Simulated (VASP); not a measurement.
Input of a VASP 6.6.1 run:

File INCAR:

```
SYSTEM = Cs3Mg2
  PREC = Accurate
  ENCUT = 520
  EDIFF = 1E-6
  ISMEAR = 0
  SIGMA = 0.1
  LREAL = .FALSE.
  LASPH = .TRUE.
  NELM = 100
  ALGO = Normal
  ISIF = 2
  LWAVE = .FALSE.
  LCHARG = .FALSE.
  GGA = PE
  NBANDS = 24
```

KPOINTS

```
regular mesh
0
G
  4 4 4
  0 0 0
```

File POSCAR:

```
Cs3Mg2
1.0
    4.9010120200      0.0000000000      0.0000000000
    0.0000000000      4.9010120200      0.0000000000
    0.0000000000      0.0000000000      4.9010120200
Cs Mg
3 2
Direct
    0.0000000000      0.5000000000      0.5000000000
    0.5000000000      0.0000000000      0.5000000000
    0.5000000000      0.5000000000      0.0000000000
    0.0000000000      0.0000000000      0.0000000000
    0.5000000000      0.5000000000      0.5000000000
```

Potentials or basis: VASP PAW PBE potentials, release 64 (Cs_sv, Mg).

Run with:

```bash
$ cat potpaw_PBE.64/Cs_sv/POTCAR potpaw_PBE.64/Mg/POTCAR > POTCAR
$ mpirun -np 1 vasp_std > vasp.out
```

Question: Predict the band gap on the k mesh.

Answer: Zero (an odd number of electrons rules out a gap without spin polarisation).

Question: What does it give for the pressure?

Answer: 36.8 GPa.

Caveat: the cell stands under pressure; spin-orbit coupling is left out, which moves the levels of the heavy elements.

Time and hardware: the PBE single point behind this (5 atoms in its input) took 21 s on one MPI rank of Intel Xeon Platinum 8488C (Sapphire Rapids). The host was shared with other jobs.
